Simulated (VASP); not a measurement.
# Al15SeN15 (a cell with a defect) in VASP: single point with PBE

Aim: the single point of Al15SeN15 (a cell with a defect) with PBE.

Program: VASP 6.6.1. These are calculated values, not measurements. Logs are shortened: lines on timing, memory, paths and dates and some standing lists are left out, and cuts for length are marked.

### 1 The cell of the first run

The cell holds a defect, 31 atoms: a = 6.260 Å, b = 6.260 Å, c = 10.035 Å, α = 90.00°, β = 90.00°, γ = 120.00°.

### 2 Single point, PBE

INCAR

```
PREC = Accurate
ENCUT = 520
EDIFF = 1E-6
ISMEAR = -1
SIGMA = 0.01
LREAL = Auto
LASPH = True
NELM = 120
ALGO = Normal
ISIF = 2
LWAVE = False
LCHARG = False
GGA = PE
NBANDS = 84
GGA_COMPAT = False
```

KPOINTS

```
Automatic mesh
0
Gamma
  1 1 1
  0.25 0.25 0.25
```

POSCAR

```
Al15SeN15
1.0
    6.2595139102      0.0000000601      0.0000000000
   -3.1297570100      5.4208980298      0.0000000000
    0.0000000000      0.0000000000     10.0348065900
Al Se N
15 1 15
Direct
    0.3256359341      0.1746328303      0.2249595411
    0.3441660986      0.1594367747      0.7533476556
    0.1687438028      0.3360851646      0.9921144446
    0.3365966496      0.6737875861      0.2486273886
    0.1558298739      0.8095294322      0.5100460914
    0.3434746684      0.6590894955      0.7495889996
    0.1698447687      0.8296256896      0.9986670844
    0.8308646648      0.1668262164      0.2488499279
    0.6978866309      0.3493653396      0.5101294586
    0.8447634284      0.1602964571      0.7493809269
    0.6733318910      0.3335159791      0.9987540963
    0.8337251032      0.6688146659      0.2507692116
    0.6720572334      0.8340567108      0.5021449129
    0.8397865749      0.6635412155      0.7543518290
    0.6712996239      0.8327206645      1.0000894161
    0.2722841281      0.2336375423      0.4633085885
    0.1610310656      0.3420981078      0.1809489194
    0.3379669737      0.1656196462      0.9444185589
    0.1802881791      0.3236592313      0.7060735787
    0.3563978047      0.7076551549      0.4336389617
    0.1656259283      0.8340348782      0.1880805209
    0.3400571056      0.6709840305      0.9390255306
    0.1735322287      0.8217914243      0.6958742827
    0.8062953227      0.1522234611      0.4345948935
    0.6666469624      0.3347564742      0.1891211834
    0.8334825795      0.1646756421      0.9390538679
    0.6816185615      0.3295471274      0.6957928820
    0.8349693443      0.6696971734      0.4413363102
    0.6705890106      0.8333232409      0.1876356378
    0.8362716312      0.6667042411      0.9414456666
    0.6766724169      0.8270893821      0.6911379274
```

Potentials or basis: VASP PAW PBE potentials, release 64 (Al, Se, N).

Run with:

```
cat potpaw_PBE.64/Al/POTCAR potpaw_PBE.64/Se/POTCAR potpaw_PBE.64/N/POTCAR > POTCAR
mpirun -np 1 vasp_std > vasp.out
```

OUTCAR:

```text
PREC = Accurate
   ENCUT = 520
   EDIFF = 1E-6
   ISMEAR = -1
   LREAL = Auto
   LASPH = True
   NELM = 120
   ISIF = 2
   GGA = PE

 ion  position               nearest neighbor table
   1  0.326  0.175  0.225-  17 1.85  21 1.88  25 1.88  16 2.47   3 2.90   7 2.94  11 2.95   8 3.08
                             4 3.10  12 3.13  12 3.15   4 3.18   8 3.20
   2  0.344  0.159  0.753-  19 1.84  27 1.92  18 1.92  23 1.92  16 3.02  11 3.04   7 3.04   3 3.06
                             5 3.09   9 3.10  10 3.13  14 3.13   6 3.13   6 3.13  14 3.13  10 3.13
   3  0.169  0.336  0.992-  22 1.89  26 1.89  17 1.90  18 1.90   1 2.90   6 3.00  10 3.00   2 3.06
                             7 3.09  11 3.09  15 3.13  15 3.13   4 3.16   8 3.16  11 3.17   7 3.17
   4  0.337  0.674  0.249-  20 1.87  21 1.90  29 1.91  17 1.92   7 3.06  15 3.08   8 3.09   1 3.10
                            13 3.13  12 3.13  12 3.13   5 3.14   3 3.16   8 3.17   1 3.18
   5  0.156  0.810  0.510-  20 1.84  23 1.87  28 1.88  16 2.42   9 2.87  14 2.99   6 3.02   2 3.09
                            13 3.11  12 3.14   4 3.14  13 3.16
   6  0.343  0.659  0.750-  19 1.87  23 1.88  31 1.90  22 1.90   3 3.00   5 3.02  13 3.06  15 3.08
                            14 3.09   7 3.12  10 3.12   2 3.13   2 3.13  10 3.14  14 3.17
   7  0.170  0.830  0.999-  22 1.88  30 1.90  18 1.90  21 1.90   1 2.94  14 3.04   2 3.04   4 3.06
                             3 3.09  11 3.11  12 3.12   6 3.12  15 3.13  15 3.13  11 3.15   3 3.17
   8  0.831  0.167  0.249-  24 1.87  25 1.90  29 1.91  17 1.92  11 3.06   1 3.08  15 3.08   4 3.09
                            13 3.12  12 3.13  12 3.13   9 3.13   3 3.16   4 3.17   1 3.20
   9  0.698  0.349  0.510-  24 1.84  27 1.87  28 1.87  16 2.43   5 2.87  14 2.99  10 3.02   2 3.10
                            13 3.12  12 3.13   8 3.13  13 3.15
  10  0.845  0.160  0.749-  19 1.87  27 1.88  31 1.90  26 1.91   3 3.00   9 3.02  13 3.05  15 3.08
                            14 3.09   6 3.12  11 3.12   2 3.13   2 3.13   6 3.14  14 3.17
  11  0.673  0.334  0.999-  26 1.88  30 1.90  18 1.90  25 1.91   1 2.95  14 3.04   2 3.04   8 3.06
                             3 3.09   7 3.11  12 3.11  10 3.12  15 3.13  15 3.13   7 3.15   3 3.17
  12  0.834  0.669  0.251-  29 1.89  21 1.91  28 1.91  25 1.91  15 3.08  13 3.08  11 3.11   7 3.12
                             8 3.13   4 3.13   9 3.13   4 3.13   8 3.13   1 3.13   5 3.14   1 3.15
  13  0.672  0.834  0.502-  20 1.85  24 1.86  28 1.88  31 1.90  10 3.05   6 3.06  12 3.08   5 3.11
                             8 3.12   9 3.12  14 3.13   4 3.13   9 3.15   5 3.16
  14  0.840  0.664  0.754-  30 1.88  31 1.88  23 1.90  27 1.90   9 2.99   5 2.99   7 3.04  11 3.04
                            15 3.07   6 3.09  10 3.09  13 3.13   2 3.13   2 3.13  10 3.17   6 3.17
  15  0.671  0.833  0.000-  29 1.88  30 1.89  22 1.90  26 1.90  14 3.07  12 3.08   6 3.08  10 3.08
                             8 3.08   4 3.08   3 3.13  11 3.13   7 3.13   7 3.13  11 3.13   3 3.13
  16  0.272  0.234  0.463-   5 2.42   9 2.43   1 2.47   2 3.02
  17  0.161  0.342  0.181-   1 1.85   3 1.90   8 1.92   4 1.92
  18  0.338  0.166  0.944-  11 1.90   7 1.90   3 1.90   2 1.92
  19  0.180  0.324  0.706-   2 1.84  10 1.87   6 1.87
  20  0.356  0.708  0.434-   5 1.84  13 1.85   4 1.87
  21  0.166  0.834  0.188-   1 1.88   4 1.90   7 1.90  12 1.91
  22  0.340  0.671  0.939-   7 1.88   3 1.89  15 1.90   6 1.90
  23  0.174  0.822  0.696-   5 1.87   6 1.88  14 1.90   2 1.92
  24  0.806  0.152  0.435-   9 1.84  13 1.86   8 1.87
  25  0.667  0.335  0.189-   1 1.88   8 1.90  11 1.91  12 1.91
[... 205 lines left out ...]
  Thomas-Fermi vector in A             =   2.311708
   LORBIT       =      0    0 simple, 1 ext, 2 COOP (PROOUT), +10 PAW based schemes
   GGA     = PE    functional components
   LHFCALC =     F    Hartree Fock is set to
   AEXX    =    0.0000 exact exchange contribution
   IVDW    =     0    specifies the selected vdW correction
   LEPSILON=     F    determine dielectric tensor
   LRPA    =     F    only Hartree local field effects (RPA)
 non-spin polarized calculation
  energy-cutoff  :      520.00
  volume of cell :      340.50
 maximum number of plane-waves:      9148
 NGX is ok and might be reduce to    48

 number of electron     125.9999998 magnetization

 Free energy of the ion-electron system (eV)
  ---------------------------------------------------
  ext. energy  EPLUGINS =         0.00000000
  ---------------------------------------------------
  free energy    TOTEN  =      -224.06428477 eV

  energy without entropy =     -224.06427408  energy(sigma->0) =     -224.06427942

 E-fermi :   6.6101     XC(G=0): -10.7988

 val. band max:        6.5068335713   @ k =   0.2500   0.5000   0.2500
 cond. band min:       6.7055420807   @ k =  -0.2500   0.5000   0.2500
 fundamental gap:      0.1987085094
 Fermi energy:         6.6100911588

 k-point     1 :       0.2500    0.2500    0.2500
  band No.  band energies     occupation
      1      -8.7876      2.00000
      2      -8.3572      2.00000
      3      -8.2003      2.00000
      4      -8.0833      2.00000
      5      -7.8462      2.00000
      6      -7.6952      2.00000
[... 457 lines left out ...]
     74      12.5703      0.00000
     75      12.8369      0.00000
 [bands above 75 left out]

------------------------ aborting loop because EDIFF is reached ----------------------------------------

  FORCE on cell =-STRESS in cart. coord.  units (eV):
  Direction    XX          YY          ZZ          XY          YZ          ZX
  --------------------------------------------------------------------------------------
  -------------------------------------------------------------------------------------
  Total        3.1319505      4.3178364     17.4498142      1.2587826     -3.1013121      5.6143959
  in kB       14.7368482     20.3168282     82.1070661      5.9229827    -14.5926845     26.4175634
  external PRESSURE =      39.0535808 kB  Pullay stress =       0.0000000 kB

 VOLUME and BASIS-vectors are now :
 -----------------------------------------------------------------------------
  energy-cutoff  :      520.00
  volume of cell :      340.50
      direct lattice vectors                 reciprocal lattice vectors
     6.259513910  0.000000060  0.000000000     0.159756813  0.092235641  0.000000000
    -3.129757010  5.420898030  0.000000000    -0.000000002  0.184471279  0.000000000
     0.000000000  0.000000000 10.034806590     0.000000000  0.000000000  0.099653141

 POSITION                                       TOTAL-FORCE (eV/Angst)
 -----------------------------------------------------------------------------------
      1.49176      0.94667      2.25743         0.247159     -0.103178      0.073501
      1.65531      0.86429      7.55970         0.200657     -0.122034     -0.037970
      0.00439      1.82188      9.95568        -0.144535      0.034080      0.037323
     -0.00186      3.65253      2.49493         0.119790     -0.088094      0.034310
     -1.55821      4.38838      5.11821         0.101164      0.131344     -0.090453
      0.08719      3.57286      7.52198         0.087246      0.005453     -0.063126
[... 23 lines left out ...]
      3.14803      3.61414      9.44723         0.171979     -0.083223      0.011389
      1.64705      4.48357      6.93544        -0.174840      0.101139     -0.042288
 -----------------------------------------------------------------------------------
    total drift:                                0.007301     -0.001738     -0.003618

  FREE ENERGIE OF THE ION-ELECTRON SYSTEM (eV)
  ---------------------------------------------------
  free  energy   TOTEN  =      -224.0642847702 eV

  energy  without entropy=     -224.0642740753  energy(sigma->0) =     -224.06427942
```

OSZICAR:

```text
N       E                     dE             d eps       ncg     rms          rms(c)
DAV:   1     0.556260842020E+03    0.55626E+03   -0.58965E+04  1008   0.136E+03
DAV:   2    -0.202321803582E+03   -0.75858E+03   -0.73229E+03  1272   0.273E+02
DAV:   3    -0.258910564844E+03   -0.56589E+02   -0.56194E+02  1216   0.795E+01
DAV:   4    -0.259836052965E+03   -0.92549E+00   -0.92213E+00  1200   0.109E+01
[... 12 lines left out ...]
DAV:  17    -0.224064285454E+03   -0.17005E-04   -0.11321E-04  1160   0.382E-02    0.209E-02
DAV:  18    -0.224064284989E+03    0.46577E-06   -0.24655E-05  1264   0.115E-02    0.717E-03
DAV:  19    -0.224064286606E+03   -0.16173E-05   -0.15965E-05   768   0.672E-03    0.169E-02
DAV:  20    -0.224064284673E+03    0.19333E-05   -0.21036E-05   704   0.615E-03    0.227E-03
DAV:  21    -0.224064284770E+03   -0.97527E-07   -0.58588E-07   576   0.255E-03
   1 F= -.22406428E+03 E0= -.22406428E+03  d E =-.106948E-04
```

It took 7 min on 1 thread of Intel Xeon 8481C, shared host; peak memory 0.48 GiB.

Results:

| Item | Value |
| --- | --- |
| Free energy | -224.0643 eV |
| Pressure | 3.9 GPa |
| Largest force | 0.469 eV/Å |
| Band gap on the k mesh | 0.20 eV |

Forces in eV/Å, atoms in the order of the input:
```
Al   0.247 -0.103  0.074
Al   0.201 -0.122 -0.038
Al  -0.145  0.034  0.037
Al   0.120 -0.088  0.034
Al   0.101  0.131 -0.090
Al   0.087  0.005 -0.063
Al  -0.149  0.076 -0.022
Al   0.066 -0.040  0.034
Al  -0.078 -0.165 -0.090
Al   0.049 -0.081  0.005
Al  -0.092  0.058  0.063
Al   0.092 -0.120  0.047
Al  -0.078  0.056  0.111
Al   0.163 -0.098  0.000
Al  -0.090  0.095  0.009
Se  -0.102  0.023 -0.040
N   -0.214  0.175 -0.016
N    0.165 -0.115 -0.034
N   -0.126  0.088  0.054
N   -0.141 -0.083  0.052
N   -0.146  0.148 -0.066
N    0.155 -0.155  0.014
N   -0.168  0.111  0.092
N   -0.015  0.119  0.043
N   -0.160  0.154 -0.115
N    0.216 -0.101  0.004
N   -0.177  0.127  0.090
N    0.392 -0.216 -0.140
N   -0.170  0.067 -0.018
N    0.172 -0.083  0.011
N   -0.175  0.101 -0.042
```

Stress tensor (GPa, compression positive):
```
 1.47  0.59  2.64
 0.59  2.03 -1.46
 2.64 -1.46  8.21
```

Caveat: the k points lie up to 0.58 Å⁻¹ apart.
